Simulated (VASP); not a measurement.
# BeH2 (P6_422) in VASP: further runs

BeH2 is run at these levels: r2SCAN, PBE; tasks: single point.

All numbers are computed with VASP 6.6.1; they aren't measurements. Logs are shortened: lines on timing, memory, paths and dates and some standing lists are left out, and cuts for length are marked.

**1. The cell of the first run**

Symmetry: P6_422, No. 181, hexagonal system. Conventional cell: a = 4.377 Å, b = 4.377 Å, c = 4.719 Å, α = 90.00°, β = 90.00°, γ = 120.00°. Within 1.9 Å of Be (site symmetry 222) lie 4 H at 1.42 Å. Within 1.9 Å of H (site symmetry 2) lie 2 Be at 1.42 Å.

**2. Single point, r2SCAN**

The input, POSCAR:

```
BeH2
1.0
    4.3768556856      0.0000000289      0.0000000000
   -2.1884278678      3.7904681980      0.0000000000
    0.0000000000      0.0000000000      4.7185229000
Be H
3 6
Direct
    0.0000000000      0.5000000000      0.3333333333
    0.5000000000      0.5000000000      0.6666666667
    0.5000000000      0.0000000000      0.0000000000
    0.8077630000      0.6155260000      0.5000000000
    0.1922370000      0.3844740000      0.5000000000
    0.8077630000      0.1922370000      0.1666666667
    0.1922370000      0.8077630000      0.1666666667
    0.3844740000      0.1922370000      0.8333333333
    0.6155260000      0.8077630000      0.8333333333
```

The input, INCAR.step1:

```
SYSTEM = BeH2
PREC = Accurate ; ENCUT = 660
ISMEAR = 0 ; SIGMA = 0.02
LREAL = .False. ; LASPH = .True.
NELM = 120 ; NBANDS = 16
GGA = PE ; ALGO = Normal
EDIFF = 1E-5 ; LWAVE = .True.
LCHARG = .False. ; GGA_COMPAT = .False.
```

The input, INCAR.step2:

```
SYSTEM = BeH2
PREC = Accurate ; ENCUT = 660
EDIFF = 1E-6 ; ISMEAR = 0
SIGMA = 0.02 ; LREAL = .False.
LASPH = .True. ; NELM = 120
ALGO = Normal ; ISIF = 2
LWAVE = .False. ; LCHARG = .False.
METAGGA = R2SCAN ; LMIXTAU = .True.
NBANDS = 16 ; ISTART = 1
GGA_COMPAT = .False.
```

The input, KPOINTS:

```
regular mesh
0
Gamma
  6 6 6
  0 0 0
```

Potentials or basis: VASP PAW PBE potentials, release 64 (Be, H).

On the command line:

```console
$ cat potpaw_PBE.64/Be/POTCAR potpaw_PBE.64/H/POTCAR > POTCAR
$ cp INCAR.step1 INCAR
$ mpirun -np 1 vasp_std > vasp.out
$ cp INCAR.step2 INCAR
$ mpirun -np 1 vasp_std > vasp.out
```

OUTCAR:

```text
SYSTEM = BeH2
   PREC = Accurate
   ENCUT = 660
   EDIFF = 1E-6
   ISMEAR = 0
   LREAL = .False.
   LASPH = .True.
   NELM = 120
   ISIF = 2
   METAGGA = R2SCAN
   ISTART = 1

 ion  position               nearest neighbor table
   1  0.000  0.500  0.333-   6 1.42   7 1.42   4 1.42   5 1.42
   2  0.500  0.500  0.667-   8 1.42   9 1.42   4 1.42   5 1.42
   3  0.500  0.000  0.000-   8 1.42   9 1.42   6 1.42   7 1.42
   4  0.808  0.616  0.500-   1 1.42   2 1.42
   5  0.192  0.384  0.500-   1 1.42   2 1.42
   6  0.808  0.192  0.167-   1 1.42   3 1.42
   7  0.192  0.808  0.167-   1 1.42   3 1.42
   8  0.384  0.192  0.833-   2 1.42   3 1.42
   9  0.616  0.808  0.833-   2 1.42   3 1.42

  LATTYP: Found a hexagonal cell.
 ALAT       =     4.3768556856
 C/A-ratio  =     1.0780622527

  Lattice vectors:

 A1 = (   4.3768556856,   0.0000000289,   0.0000000000)
 A2 = (  -2.1884278678,   3.7904681980,   0.0000000000)
 A3 = (   0.0000000000,   0.0000000000,   4.7185229000)

Analysis of symmetry for initial positions (statically):
=====================================================================
 Subroutine PRICEL returns:
 Original cell was already a primitive cell.

 Routine SETGRP: Setting up the symmetry group for a
 hexagonal supercell.

 Subroutine GETGRP returns: Found 12 space group operations
 (whereof  4 operations were pure point group operations)
 out of a pool of 24 trial point group operations.

The static configuration has the point symmetry D_2 .
 The point group associated with its full space group is D_6 .

Analysis of symmetry for dynamics (positions and initial velocities):
=====================================================================
 Subroutine PRICEL returns:
 Original cell was already a primitive cell.

 Routine SETGRP: Setting up the symmetry group for a
 hexagonal supercell.

 Subroutine GETGRP returns: Found 12 space group operations
 (whereof  4 operations were pure point group operations)
 out of a pool of 24 trial point group operations.

The dynamic configuration has the point symmetry D_2 .
 The point group associated with its full space group is D_6 .

 Subroutine INISYM returns: Found 12 space group operations
 (whereof  4 operations are pure point group operations),
 and found     1 'primitive' translations

----------------------------------------------------------------------------------------

                                     Primitive cell

  volume of cell :      78.2819

  direct lattice vectors                    reciprocal lattice vectors
     4.376855686  0.000000029  0.000000000     0.228474519  0.131909827  0.000000000
    -2.188427868  3.790468198  0.000000000    -0.000000002  0.263819651  0.000000000
     0.000000000  0.000000000  4.718522900     0.000000000  0.000000000  0.211930729

  length of vectors
     4.376855686  4.376855686  4.718522900     0.263819651  0.263819651  0.211930729

  position of ions in fractional coordinates (direct lattice)
     0.000000000  0.500000000  0.333333333
     0.500000000  0.500000000  0.666666667
     0.500000000  0.000000000  0.000000000
     0.807763000  0.615526000  0.500000000
     0.192237000  0.384474000  0.500000000
     0.807763000  0.192237000  0.166666667
     0.192237000  0.807763000  0.166666667
     0.384474000  0.192237000  0.833333333
     0.615526000  0.807763000  0.833333333

  ion indices of the primitive-cell ions
   primitive index   ion index
                 1           1
                 2           2
                 3           3
                 4           4
                 5           5
                 6           6
                 7           7
                 8           8
                 9           9

----------------------------------------------------------------------------------------

 KPOINTS: regular mesh

Automatic generation of k-mesh.
 Grid dimensions read from file:
 generate k-points for:    6    6    6

 Generating k-lattice:

  Cartesian coordinates                     Fractional coordinates (reciprocal lattice)
     0.038079086  0.021984971  0.000000000     0.166666667  0.000000000  0.000000000
    -0.000000000  0.043969942  0.000000000     0.000000000  0.166666667  0.000000000
     0.000000000  0.000000000  0.035321788     0.000000000  0.000000000  0.166666667

  Length of vectors
     0.043969942  0.043969942  0.035321788

  Shift w.r.t. Gamma in fractional coordinates (k-lattice)
     0.000000000  0.000000000  0.000000000

 Subroutine IBZKPT returns following result:
 ===========================================

 Found     28 irreducible k-points:

 Following reciprocal coordinates:
            Coordinates               Weight
  0.000000  0.000000  0.000000      1.000000
  0.166667  0.000000  0.000000      6.000000
  0.333333  0.000000  0.000000      6.000000
  0.500000  0.000000  0.000000      3.000000
  0.166667  0.166667  0.000000      6.000000
  0.333333  0.166667  0.000000     12.000000
[... 16 lines left out ...]
  0.166667  0.000000  0.500000      6.000000
  0.333333  0.000000  0.500000      6.000000
 [... further k-points ...]
   k-points           NKPTS =     28   k-points in BZ     NKDIM =     28   number of bands    NBANDS=     16
   number of dos      NEDOS =    301   number of ions     NIONS =      9
   total plane-waves  NPLWV =  64000
   dimension x,y,z NGX =    40 NGY =   40 NGZ =   40
   dimension x,y,z NGXF=    80 NGYF=   80 NGZF=   80
   ions per type =               3   6
   NGX,Y,Z   is equivalent  to a cutoff of  15.19, 15.19, 14.09 a.u.
   NGXF,Y,Z  is equivalent  to a cutoff of  30.39, 30.39, 28.19 a.u.
 SYSTEM =  BeH2
   PREC   = accura    normal or accurate (medium, high low for compatibility)
   ISTART =      1    job   : 0-new  1-cont  2-samecut
   ICHARG =      0    charge: 1-file 2-atom 10-const
   ISPIN  =      1    spin polarized calculation?
   LNONCOLLINEAR =      F non collinear calculations
   LSORBIT =      F    spin-orbit coupling
   LASPH  =      T    aspherical Exc in radial PAW
   ENCUT  =  660.0 eV  48.51 Ry    6.96 a.u.   9.17  9.17  9.88*2*pi/ulx,y,z
   NELM   =    120;   NELMIN=  2; NELMDL=  0     # of ELM steps
   EDIFF  = 0.1E-05   stopping-criterion for ELM
   LREAL  =      F    real-space projection
   EDIFFG = 0.1E-04   stopping-criterion for IOM
   NSW    =      0    number of steps for IOM
   IBRION =     -1    ionic relax: 0-MD 1-quasi-New 2-CG
   NFREE  =      0    steps in history (QN), initial steepest desc. (CG)
   ISIF   =      2    stress and relaxation
   ISYM   =      2    0-nonsym 1-usesym 2-fastsym
   POTIM  = 0.5000    time-step for ionic-motion
   TEBEG  =    0.0;   TEEND  =   0.0 temperature during run
   PSTRESS=    0.0 pullay stress
   NELECT =      12.0000    total number of electrons
   NUPDOWN=      -1.0000    fix difference up-down
   EMIN   =  10.00;   EMAX   =-10.00  energy-range for DOS
   EFERMI =   0.00;   METHOD = LEGACY
   ISMEAR =     0;   SIGMA  =   0.02  broadening in eV -4-tet -1-fermi 0-gaus
   EFERMI_NEDOS =   21; number of points for ismear=-14 and -15
   IALGO  =     38    algorithm
   IMIX   =      4    mixing-type and parameters
     AMIX     =   0.40;   BMIX     =  1.00
     AMIX_MAG =   1.60;   BMIX_MAG =  1.00
  volume/ion in A,a.u.               =       8.70        58.70
  Fermi-wavevector in a.u.,A,eV,Ry     =   0.876156  1.655695 10.444508  0.767650
  Thomas-Fermi vector in A             =   1.995927
   LORBIT       =      0    0 simple, 1 ext, 2 COOP (PROOUT), +10 PAW based schemes
   METAGGA = R2SCAN    functional components
   LHFCALC =     F    Hartree Fock is set to
   AEXX    =    0.0000 exact exchange contribution
   IVDW    =     0    specifies the selected vdW correction
   LEPSILON=     F    determine dielectric tensor
   LRPA    =     F    only Hartree local field effects (RPA)
 non-spin polarized calculation
 Gauss-broadening in eV      SIGMA  =   0.02
  energy-cutoff  :      660.00
  volume of cell :       78.28
 maximum number of plane-waves:      3037
 NGX is ok and might be reduce to    40
   NGX = 19   NGY = 19   NGZ = 19

 number of electron      12.0000000 magnetization

 Free energy of the ion-electron system (eV)
  ---------------------------------------------------
  ext. energy  EPLUGINS =         0.00000000
  ---------------------------------------------------
  free energy    TOTEN  =       -34.28243332 eV

  energy without entropy =      -34.28243332  energy(sigma->0) =      -34.28243332

 E-fermi :  -2.9165     XC(G=0):  -7.9773

 val. band max:       -3.0111871806   @ k =   0.0000   0.0000   0.5000
 cond. band min:       3.4509032880   @ k =   0.5000   0.0000   0.5000
 fundamental gap:      6.4620904686
 Fermi energy:        -2.9165113997

 k-point     1 :       0.0000    0.0000    0.0000
  band No.  band energies     occupation
      1      -9.2325      2.00000
      2      -4.9524      2.00000
      3      -4.9524      2.00000
      4      -3.8719      2.00000
      5      -3.8719      2.00000
      6      -3.3239      2.00000
[... 8 lines left out ...]
     15       8.4662      0.00000
     16       8.4662      0.00000

 k-point     2 :       0.1667    0.0000    0.0000
  band No.  band energies     occupation
      1      -9.0162      2.00000
      2      -5.1989      2.00000
      3      -4.9589      2.00000
      4      -4.0330      2.00000
      5      -3.8603      2.00000
      6      -3.4595      2.00000
[... 8 lines left out ...]
     15       9.6708      0.00000
     16       9.9241      0.00000
[... 387 lines left out ...]
      5      -3.4289      2.00000
      6      -3.1959      2.00000
[... 8 lines left out ...]
     15      10.6587      0.00000
     16      10.7137      0.00000

 k-point    24 :       0.3333    0.0000    0.5000
  band No.  band energies     occupation
      1      -7.4029      2.00000
      2      -7.2037      2.00000
      3      -4.8515      2.00000
      4      -4.7750      2.00000
      5      -3.7097      2.00000
      6      -3.5101      2.00000
[... 8 lines left out ...]
     15      11.2666      0.00000
     16      11.7975      0.00000

 [... further k-points ...]

------------------------ aborting loop because EDIFF is reached ----------------------------------------

  FORCE on cell =-STRESS in cart. coord.  units (eV):
  Direction    XX          YY          ZZ          XY          YZ          ZX
  --------------------------------------------------------------------------------------
  -------------------------------------------------------------------------------------
  Total       -0.3084493     -0.3084493     -0.2964516     -0.0000000      0.0000000      0.0000000
  in kB       -6.3129629     -6.3129629     -6.0674084     -0.0000000      0.0000000      0.0000000
  external PRESSURE =      -6.2311114 kB  Pullay stress =       0.0000000 kB

 VOLUME and BASIS-vectors are now :
 -----------------------------------------------------------------------------
  energy-cutoff  :      660.00
  volume of cell :       78.28
      direct lattice vectors                 reciprocal lattice vectors
     4.376855686  0.000000029  0.000000000     0.228474519  0.131909827  0.000000000
    -2.188427868  3.790468198  0.000000000    -0.000000002  0.263819651  0.000000000
     0.000000000  0.000000000  4.718522900     0.000000000  0.000000000  0.211930729

 POSITION                                       TOTAL-FORCE (eV/Angst)
 -----------------------------------------------------------------------------------
     -1.09421      1.89523      1.57284        -0.000000      0.000000      0.000000
      1.09421      1.89523      3.14568        -0.000000      0.000000     -0.000000
      2.18843      0.00000      0.00000        -0.000000      0.000000     -0.000000
      2.18843      2.33313      2.35926         0.000000     -0.026776      0.000000
     -0.00000      1.45734      2.35926        -0.000000      0.026776      0.000000
      3.11477      0.72867      0.78642        -0.023189      0.013388     -0.000000
     -0.92634      3.06180      0.78642         0.023189     -0.013388      0.000000
      1.26209      0.72867      3.93210         0.023189      0.013388     -0.000000
      0.92634      3.06180      3.93210        -0.023189     -0.013388      0.000000
 -----------------------------------------------------------------------------------
    total drift:                                0.000000      0.000000     -0.000000

  FREE ENERGIE OF THE ION-ELECTRON SYSTEM (eV)
  ---------------------------------------------------
  free  energy   TOTEN  =       -34.2824333216 eV

  energy  without entropy=      -34.2824333216  energy(sigma->0) =      -34.28243332
```

Run time: 3.9 min. Hardware: 1 thread of Intel Xeon (Emerald Rapids), shared host; peak memory 0.26 GiB.

Results:

| Property | Result |
| --- | --- |
| Free energy | -34.2824 eV |
| Pressure | -0.6 GPa |
| Largest force | 0.027 eV/Å |
| Band gap on the k mesh | 6.46 eV (least direct gap 7.06 eV) |

Forces on the atoms (eV/Å):
```
Be   0.000  0.000  0.000
Be   0.000  0.000  0.000
Be   0.000  0.000  0.000
H    0.000 -0.027  0.000
H    0.000  0.027  0.000
H   -0.023  0.013  0.000
H    0.023 -0.013  0.000
H    0.023  0.013  0.000
H   -0.023 -0.013  0.000
```

Caveat: the PAW data sets were made with another functional, which shifts forces and pressure a little. A k mesh can miss the band edges.

(Part 1 of 2 ends here.)
